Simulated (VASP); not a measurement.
# BP (F-43m) in VASP: notebook, part 2 of 2

VASP 6.6.1. Earlier steps stand in the parts before.

## 4. Single point, HSE06 (strain +1.0%)

Input file POSCAR:

```
BP
1.0
    0.0000000000      2.2909988256      2.2909988256
    2.2909988256      0.0000000000      2.2909988256
    2.2909988256      2.2909988256      0.0000000000
B P
1 1
Direct
    0.0000000000      0.0000000000      0.0000000000
    0.2500000000      0.2500000000      0.2500000000
```

Input file INCAR.step1:

```
ALGO = Normal
EDIFF = 1E-5
ENCUT = 520
GGA = PE
ISIF = 2
ISMEAR = 0
LASPH = True
LREAL = False
LWAVE = True
NBANDS = 11
NELM = 80
PREC = Accurate
SIGMA = 0.01
```

Input file INCAR.step2:

```
ALGO = Normal
EDIFF = 1E-7
ENCUT = 520
GGA = PE
HFSCREEN = 0.2079
ISIF = 2
ISMEAR = 0
ISTART = 1
LASPH = True
LCHARG = True
LELF = True
LHFCALC = True
LREAL = False
LVHAR = True
LWAVE = False
NBANDS = 11
NELM = 80
PREC = Accurate
PRECFOCK = Normal
SIGMA = 0.01
```

Input file KPOINTS:

```
k-points
0
Gamma
  6 6 6
```

Potentials or basis: VASP PAW PBE potentials, release 64 (B, P).

Launch:

```sh
$ cat potpaw_PBE.64/B/POTCAR potpaw_PBE.64/P/POTCAR > POTCAR
$ cp INCAR.step1 INCAR
$ mpirun -np 1 vasp_std > vasp.out
$ cp INCAR.step2 INCAR
$ mpirun -np 1 vasp_std > vasp.out
```

OUTCAR:

```text
EDIFF = 1E-7
   ENCUT = 520
   GGA = PE
   HFSCREEN = 0.2079
   ISIF = 2
   ISMEAR = 0
   ISTART = 1
   LASPH = True
   LHFCALC = True
   LREAL = False
   NELM = 80
   PREC = Accurate
   PRECFOCK = Normal

 ion  position               nearest neighbor table
   1  0.000  0.000  0.000-   2 1.98   2 1.98   2 1.98   2 1.98
   2  0.250  0.250  0.250-   1 1.98   1 1.98   1 1.98   1 1.98

  LATTYP: Found a face centered cubic cell.
 ALAT       =     4.5819976512

  Lattice vectors:

 A1 = (   0.0000000000,   2.2909988256,   2.2909988256)
 A2 = (   2.2909988256,   0.0000000000,   2.2909988256)
 A3 = (   2.2909988256,   2.2909988256,   0.0000000000)

Analysis of symmetry for initial positions (statically):
=====================================================================
 Subroutine PRICEL returns:
 Original cell was already a primitive cell.

 Routine SETGRP: Setting up the symmetry group for a
 face centered cubic supercell.

 Subroutine GETGRP returns: Found 24 space group operations
 (whereof 24 operations were pure point group operations)
 out of a pool of 48 trial point group operations.
[... 170 lines left out ...]
  band No.  band energies     occupation
      1     -10.1483      2.00000
      2       6.6691      2.00000
      3       6.6691      2.00000
      4       6.6691      2.00000
      5      10.9608      0.00000
      6      10.9608      0.00000
      7      10.9608      0.00000
      8      14.8952      0.00000
      9      19.0626      0.00000
     10      20.0268      0.00000
     11      20.0268      0.00000
[... 197 lines left out ...]
 k-point    16 :      -0.3333    0.5000    0.1667
  band No.  band energies     occupation
      1      -4.7186      2.00000
      2      -2.3739      2.00000
      3       1.0442      2.00000
      4       1.1834      2.00000
      5      11.4075      0.00000
      6      11.9994      0.00000
      7      16.9981      0.00000
      8      17.6272      0.00000
      9      20.9965      0.00000
     10      24.2818      0.00000
     11      24.4313      0.00000

------------------------ aborting loop because EDIFF is reached ----------------------------------------

  FORCE on cell =-STRESS in cart. coord.  units (eV):
  Direction    XX          YY          ZZ          XY          YZ          ZX
  --------------------------------------------------------------------------------------
  -------------------------------------------------------------------------------------
  Total       -0.9936909     -0.9936909     -0.9936909     -0.0000000     -0.0000000      0.0000000
  in kB      -66.1998947    -66.1998947    -66.1998947     -0.0000000     -0.0000000      0.0000000
  external PRESSURE =     -66.1998947 kB  Pullay stress =       0.0000000 kB

 VOLUME and BASIS-vectors are now :
 -----------------------------------------------------------------------------
  energy-cutoff  :      520.00
  volume of cell :       24.05
      direct lattice vectors                 reciprocal lattice vectors
     0.000000000  2.290998826  2.290998826    -0.218245420  0.218245420  0.218245420
     2.290998826  0.000000000  2.290998826     0.218245420 -0.218245420  0.218245420
     2.290998826  2.290998826  0.000000000     0.218245420  0.218245420 -0.218245420

 POSITION                                       TOTAL-FORCE (eV/Angst)
 -----------------------------------------------------------------------------------
      0.00000      0.00000      0.00000        -0.000000     -0.000000     -0.000000
      1.14550      1.14550      1.14550         0.000000      0.000000      0.000000
 -----------------------------------------------------------------------------------
    total drift:                               -0.000000      0.000000     -0.000000

  FREE ENERGIE OF THE ION-ELECTRON SYSTEM (eV)
  ---------------------------------------------------
  free  energy   TOTEN  =       -14.8055933151 eV

  energy  without entropy=      -14.8055933151  energy(sigma->0) =      -14.80559332
```

OUTCAR.step1:

```text
EDIFF = 1E-5
   ENCUT = 520
   GGA = PE
   ISIF = 2
   ISMEAR = 0
[... 434 lines left out ...]
 -----------------------------------------------------------------------------------
      0.00000      0.00000      0.00000         0.000000      0.000000      0.000000
      1.14550      1.14550      1.14550        -0.000000     -0.000000     -0.000000
 -----------------------------------------------------------------------------------
    total drift:                                0.000000      0.000000      0.000000

  FREE ENERGIE OF THE ION-ELECTRON SYSTEM (eV)
  ---------------------------------------------------
  free  energy   TOTEN  =       -12.9081346912 eV

  energy  without entropy=      -12.9081346912  energy(sigma->0) =      -12.90813469
```

Run time: 15 min. Hardware: 1 thread of Intel Xeon Platinum 8175M at 2.50GHz (Skylake/Cascade Lake), shared host; peak memory 0.24 GiB.

What came out:

```yaml
Free_energy: -14.8056 eV
Pressure: -6.6 GPa
Band_gap_on_the_k_mesh: 2.12 eV (least direct gap 4.29 eV)
```

Levels at points of the mesh, in eV from the valence-band top:
| k point | band 2 | band 3 | band 4 | band 5 | band 6 | band 7 |
| --- | --- | --- | --- | --- | --- | --- |
| (0.00, 0.00, 0.00) | 0.00 | 0.00 | 0.00 | 4.29 | 4.29 | 4.29 |
| (0.50, 0.00, 0.00) | -9.77 | -1.89 | -1.89 | 4.55 | 5.70 | 5.70 |
| (0.50, 0.50, 0.00) | -9.41 | -4.41 | -4.41 | 2.12 | 2.43 | 13.55 |

Caveat: the cell differs from its parent crystal (strain +1.0%); the cell stands under tension; the PAW data sets were made with another functional, which shifts forces and pressure a little. A k mesh can miss the band edges.

## 5. Single point, HSE06 (strain +2.0%)

Input file POSCAR:

```
BP
1.0
    0.0000000000      2.3136819823      2.3136819823
    2.3136819823      0.0000000000      2.3136819823
    2.3136819823      2.3136819823      0.0000000000
B P
1 1
Direct
    0.0000000000      0.0000000000      0.0000000000
    0.2500000000      0.2500000000      0.2500000000
```

Input file INCAR.step1:

```
SYSTEM = BP
ALGO = Normal
EDIFF = 1E-5
ENCUT = 520
GGA = PE
ISIF = 2
ISMEAR = 0
LASPH = .TRUE.
LCHARG = .FALSE.
LREAL = .FALSE.
LWAVE = .TRUE.
NBANDS = 11
NELM = 80
PREC = Accurate
SIGMA = 0.01
```

Input file INCAR.step2:

```
SYSTEM = BP
ALGO = Normal
EDIFF = 1E-7
ENCUT = 520
GGA = PE
HFSCREEN = 0.2079
ISIF = 2
ISMEAR = 0
ISTART = 1
LASPH = .TRUE.
LCHARG = .FALSE.
LHFCALC = .TRUE.
LREAL = .FALSE.
LWAVE = .FALSE.
NBANDS = 11
NELM = 80
PREC = Accurate
PRECFOCK = Normal
SIGMA = 0.01
```

Input file KPOINTS:

```
k-points
0
G
  6 6 6
  0 0 0
```

Potentials or basis: VASP PAW PBE potentials, release 64 (B, P).

Launch:

```sh
$ cat potpaw_PBE.64/B/POTCAR potpaw_PBE.64/P/POTCAR > POTCAR
$ cp INCAR.step1 INCAR
$ mpirun -np 1 vasp_std > vasp.out
$ cp INCAR.step2 INCAR
$ mpirun -np 1 vasp_std > vasp.out
```

OUTCAR:

```text
SYSTEM = BP
   EDIFF = 1E-7
   ENCUT = 520
   GGA = PE
   HFSCREEN = 0.2079
   ISIF = 2
   ISMEAR = 0
   ISTART = 1
   LASPH = .TRUE.
   LHFCALC = .TRUE.
   LREAL = .FALSE.
   NELM = 80
   PREC = Accurate
   PRECFOCK = Normal

 ion  position               nearest neighbor table
   1  0.000  0.000  0.000-   2 2.00   2 2.00   2 2.00   2 2.00
   2  0.250  0.250  0.250-   1 2.00   1 2.00   1 2.00   1 2.00

  LATTYP: Found a face centered cubic cell.
 ALAT       =     4.6273639646

[... 409 lines left out ...]

------------------------ aborting loop because EDIFF is reached ----------------------------------------

  FORCE on cell =-STRESS in cart. coord.  units (eV):
  Direction    XX          YY          ZZ          XY          YZ          ZX
  --------------------------------------------------------------------------------------
  -------------------------------------------------------------------------------------
  Total       -1.6690903     -1.6690903     -1.6690903      0.0000000      0.0000000      0.0000000
  in kB     -107.9566538   -107.9566538   -107.9566538      0.0000000      0.0000000      0.0000000
  external PRESSURE =    -107.9566538 kB  Pullay stress =       0.0000000 kB

 VOLUME and BASIS-vectors are now :
 -----------------------------------------------------------------------------
  energy-cutoff  :      520.00
  volume of cell :       24.77
      direct lattice vectors                 reciprocal lattice vectors
     0.000000000  2.313681982  2.313681982    -0.216105759  0.216105759  0.216105759
     2.313681982  0.000000000  2.313681982     0.216105759 -0.216105759  0.216105759
     2.313681982  2.313681982  0.000000000     0.216105759  0.216105759 -0.216105759

 POSITION                                       TOTAL-FORCE (eV/Angst)
 -----------------------------------------------------------------------------------
      0.00000      0.00000      0.00000         0.000000     -0.000000     -0.000000
      1.15684      1.15684      1.15684        -0.000000      0.000000      0.000000
 -----------------------------------------------------------------------------------
    total drift:                                0.000000      0.000000      0.000000

  FREE ENERGIE OF THE ION-ELECTRON SYSTEM (eV)
  ---------------------------------------------------
  free  energy   TOTEN  =       -14.7665309211 eV

  energy  without entropy=      -14.7665309211  energy(sigma->0) =      -14.76653092
```

OUTCAR.step1:

```text
SYSTEM = BP
   EDIFF = 1E-5
   ENCUT = 520
   GGA = PE
   ISIF = 2
   ISMEAR = 0
[... 435 lines left out ...]
      0.00000      0.00000      0.00000        -0.000000     -0.000000     -0.000000
      1.15684      1.15684      1.15684         0.000000      0.000000      0.000000
 -----------------------------------------------------------------------------------
    total drift:                                0.000000      0.000000      0.000000

  FREE ENERGIE OF THE ION-ELECTRON SYSTEM (eV)
  ---------------------------------------------------
  free  energy   TOTEN  =       -12.8830838505 eV

  energy  without entropy=      -12.8830838505  energy(sigma->0) =      -12.88308385
```

Wall time 16 min (1 thread of Intel Xeon Platinum 8175M at 2.50GHz (Skylake/Cascade Lake), shared host); peak memory 0.24 GiB.

What came out:

```
Free energy            : -14.7665 eV
Pressure               : -10.8 GPa
Band gap on the k mesh : 2.17 eV (least direct gap 4.25 eV)
```

Caveat: the cell differs from its parent crystal (strain +2.0%); the cell stands under tension; the PAW data sets were made with another functional, which shifts forces and pressure a little.

## 6. Single point, HSE06 (strain +3.0%)

Input file POSCAR:

```
BP
1.0
    0.0000000000      2.3363651390      2.3363651390
    2.3363651390      0.0000000000      2.3363651390
    2.3363651390      2.3363651390      0.0000000000
B P
1 1
Direct
    0.0000000000      0.0000000000      0.0000000000
    0.2500000000      0.2500000000      0.2500000000
```

Input file INCAR.step1:

```
SYSTEM = BP
PREC = Accurate ; ENCUT = 520
EDIFF = 1E-5 ; ISMEAR = 0
SIGMA = 0.01 ; LREAL = .False.
LASPH = .True. ; NELM = 60
ALGO = Normal ; ISIF = 2
LWAVE = .True. ; NBANDS = 11
GGA = PE
```

Input file INCAR.step2:

```
SYSTEM = BP
PREC = Accurate ; ENCUT = 520
EDIFF = 1E-6 ; ISMEAR = 0
SIGMA = 0.01 ; LREAL = .False.
LASPH = .True. ; NELM = 60
ALGO = Normal ; ISIF = 2
LWAVE = .False. ; LCHARG = .True.
GGA = PE ; LHFCALC = .True.
HFSCREEN = 0.2079 ; PRECFOCK = Normal
LELF = .True. ; LVHAR = .True.
NBANDS = 11 ; ISTART = 1
```

Input file KPOINTS:

```
Automatic mesh
0
Gamma
  6 6 6
  0 0 0
```

Potentials or basis: VASP PAW PBE potentials, release 64 (B, P).

Launch:

```sh
$ cat potpaw_PBE.64/B/POTCAR potpaw_PBE.64/P/POTCAR > POTCAR
$ cp INCAR.step1 INCAR
$ mpirun -np 1 vasp_std > vasp.out
$ cp INCAR.step2 INCAR
$ mpirun -np 1 vasp_std > vasp.out
```

OUTCAR:

```text
SYSTEM = BP
   PREC = Accurate
   ENCUT = 520
   EDIFF = 1E-6
   ISMEAR = 0
   LREAL = .False.
   LASPH = .True.
   NELM = 60
   ISIF = 2
   GGA = PE
   LHFCALC = .True.
   HFSCREEN = 0.2079
   PRECFOCK = Normal
   ISTART = 1

 ion  position               nearest neighbor table
   1  0.000  0.000  0.000-   2 2.02   2 2.02   2 2.02   2 2.02
   2  0.250  0.250  0.250-   1 2.02   1 2.02   1 2.02   1 2.02

  LATTYP: Found a face centered cubic cell.
 ALAT       =     4.6727302780

  Lattice vectors:

 A1 = (   0.0000000000,   2.3363651390,   2.3363651390)
 A2 = (   2.3363651390,   0.0000000000,   2.3363651390)
 A3 = (   2.3363651390,   2.3363651390,   0.0000000000)

Analysis of symmetry for initial positions (statically):
=====================================================================
 Subroutine PRICEL returns:
 Original cell was already a primitive cell.

 Routine SETGRP: Setting up the symmetry group for a
 face centered cubic supercell.

 Subroutine GETGRP returns: Found 24 space group operations
 (whereof 24 operations were pure point group operations)
 out of a pool of 48 trial point group operations.

The static configuration has the point symmetry T_d .

Analysis of symmetry for dynamics (positions and initial velocities):
=====================================================================
 Subroutine PRICEL returns:
 Original cell was already a primitive cell.

 Routine SETGRP: Setting up the symmetry group for a
 face centered cubic supercell.

 Subroutine GETGRP returns: Found 24 space group operations
 (whereof 24 operations were pure point group operations)
 out of a pool of 48 trial point group operations.

The dynamic configuration has the point symmetry T_d .

 Subroutine INISYM returns: Found 24 space group operations
 (whereof 24 operations are pure point group operations),
 and found     1 'primitive' translations

----------------------------------------------------------------------------------------

                                     Primitive cell

[... 117 lines left out ...]
   IVDW    =     0    specifies the selected vdW correction
   LEPSILON=     F    determine dielectric tensor
   LRPA    =     F    only Hartree local field effects (RPA)
 non-spin polarized calculation
 Gauss-broadening in eV      SIGMA  =   0.01
  energy-cutoff  :      520.00
  volume of cell :       25.51
 maximum number of plane-waves:       701
 NGX is ok and might be reduce to    28

 number of electron       8.0000000 magnetization

 Free energy of the ion-electron system (eV)
  ---------------------------------------------------
  ext. energy  EPLUGINS =         0.00000000
  ---------------------------------------------------
  free energy    TOTEN  =       -14.70867545 eV

  energy without entropy =      -14.70867545  energy(sigma->0) =      -14.70867545

 E-fermi :   6.0557     XC(G=0):  -8.7186

 val. band max:        6.0023325959   @ k =   0.0000   0.0000   0.0000
 cond. band min:       8.2058286085   @ k =   0.3333   0.3333   0.0000
 fundamental gap:      2.2034960127
 Fermi energy:         6.0557154519

 k-point     1 :       0.0000    0.0000    0.0000
  band No.  band energies     occupation
      1     -10.2715      2.00000
      2       6.0023      2.00000
      3       6.0023      2.00000
      4       6.0023      2.00000
      5      10.2136      0.00000
      6      10.2136      0.00000
      7      10.2136      0.00000
      8      13.3145      0.00000
      9      18.0013      0.00000
     10      19.1800      0.00000
     11      19.1800      0.00000
[... 197 lines left out ...]
 k-point    16 :      -0.3333    0.5000    0.1667
  band No.  band energies     occupation
      1      -5.1996      2.00000
      2      -2.7568      2.00000
      3       0.6984      2.00000
      4       0.8442      2.00000
      5      10.7385      0.00000
      6      11.2300      0.00000
      7      15.9557      0.00000
      8      16.5300      0.00000
      9      19.8726      0.00000
     10      22.9720      0.00000
     11      23.0954      0.00000

------------------------ aborting loop because EDIFF is reached ----------------------------------------

  FORCE on cell =-STRESS in cart. coord.  units (eV):
  Direction    XX          YY          ZZ          XY          YZ          ZX
  --------------------------------------------------------------------------------------
  -------------------------------------------------------------------------------------
  Total       -2.3034153     -2.3034153     -2.3034153      0.0000000      0.0000000     -0.0000000
  in kB     -144.6873877   -144.6873877   -144.6873877      0.0000000      0.0000000     -0.0000000
  external PRESSURE =    -144.6873877 kB  Pullay stress =       0.0000000 kB

 VOLUME and BASIS-vectors are now :
 -----------------------------------------------------------------------------
  energy-cutoff  :      520.00
  volume of cell :       25.51
      direct lattice vectors                 reciprocal lattice vectors
     0.000000000  2.336365139  2.336365139    -0.214007644  0.214007644  0.214007644
     2.336365139  0.000000000  2.336365139     0.214007644 -0.214007644  0.214007644
     2.336365139  2.336365139  0.000000000     0.214007644  0.214007644 -0.214007644

 POSITION                                       TOTAL-FORCE (eV/Angst)
 -----------------------------------------------------------------------------------
      0.00000      0.00000      0.00000         0.000000      0.000000      0.000000
      1.16818      1.16818      1.16818        -0.000000     -0.000000     -0.000000
 -----------------------------------------------------------------------------------
    total drift:                               -0.000000     -0.000000     -0.000000

  FREE ENERGIE OF THE ION-ELECTRON SYSTEM (eV)
  ---------------------------------------------------
  free  energy   TOTEN  =       -14.7086754523 eV

  energy  without entropy=      -14.7086754523  energy(sigma->0) =      -14.70867545
```

OUTCAR.step1:

```text
SYSTEM = BP
   PREC = Accurate
   ENCUT = 520
   EDIFF = 1E-5
   ISMEAR = 0
   LREAL = .False.
   LASPH = .True.
[... 435 lines left out ...]
      0.00000      0.00000      0.00000         0.000000      0.000000      0.000000
      1.16818      1.16818      1.16818        -0.000000     -0.000000     -0.000000
 -----------------------------------------------------------------------------------
    total drift:                               -0.000000     -0.000000      0.000000

  FREE ENERGIE OF THE ION-ELECTRON SYSTEM (eV)
  ---------------------------------------------------
  free  energy   TOTEN  =       -12.8396757606 eV

  energy  without entropy=      -12.8396757606  energy(sigma->0) =      -12.83967576
```

Run time: 14 min. Hardware: 1 thread of Intel Xeon Platinum 8175M at 2.50GHz (Skylake/Cascade Lake), shared host; peak memory 0.25 GiB.

What came out:

```
Free energy            : -14.7087 eV
Pressure               : -14.5 GPa
Band gap on the k mesh : 2.20 eV (least direct gap 4.21 eV)
```

Levels at points of the mesh, in eV from the valence-band top:
| k point | band 1 | band 2 | band 3 | band 4 | band 5 | band 6 | band 7 | band 8 |
| --- | --- | --- | --- | --- | --- | --- | --- | --- |
| (0.00, 0.00, 0.00) | -16.27 | 0.00 | 0.00 | 0.00 | 4.21 | 4.21 | 4.21 | 7.31 |
| (0.50, 0.00, 0.00) | -12.96 | -9.33 | -1.81 | -1.81 | 4.19 | 5.66 | 5.66 | 11.05 |
| (0.50, 0.50, 0.00) | -11.37 | -9.09 | -4.18 | -4.18 | 2.22 | 2.49 | 12.98 | 12.98 |

Caveat: the cell differs from its parent crystal (strain +3.0%); the cell stands under tension; the PAW data sets were made with another functional, which shifts forces and pressure a little. A k mesh can miss the band edges.

## 7. Overview

| cell | gap on the mesh (eV) | pressure (GPa) |
| --- | --- | --- |
| a = 3.144 Å, angles 60.0°, 2 atoms | 1.93 | 9.5 |
| a = 3.176 Å, angles 60.0°, 2 atoms | 2.00 | 3.5 |
| a = 3.240 Å, angles 60.0°, 2 atoms | 2.12 | -6.6 |
| a = 3.272 Å, angles 60.0°, 2 atoms | 2.17 | -10.8 |
| a = 3.304 Å, angles 60.0°, 2 atoms | 2.20 | -14.5 |

Alike in all rows: task single point; level HSE06; potentials or basis VASP PAW PBE potentials, release 64 (B, P); no spin polarisation; k mesh 6 × 6 × 6; cutoff (eV) 520; smearing gaussian 0.01 eV.

Caveats: the PAW data sets were made with another functional, which shifts forces and pressure a little; the cell stands under tension (at least some runs); the cell stands under pressure (at least some runs).

Total energies depend on the potentials used, so only differences within one code and one set of settings carry meaning.
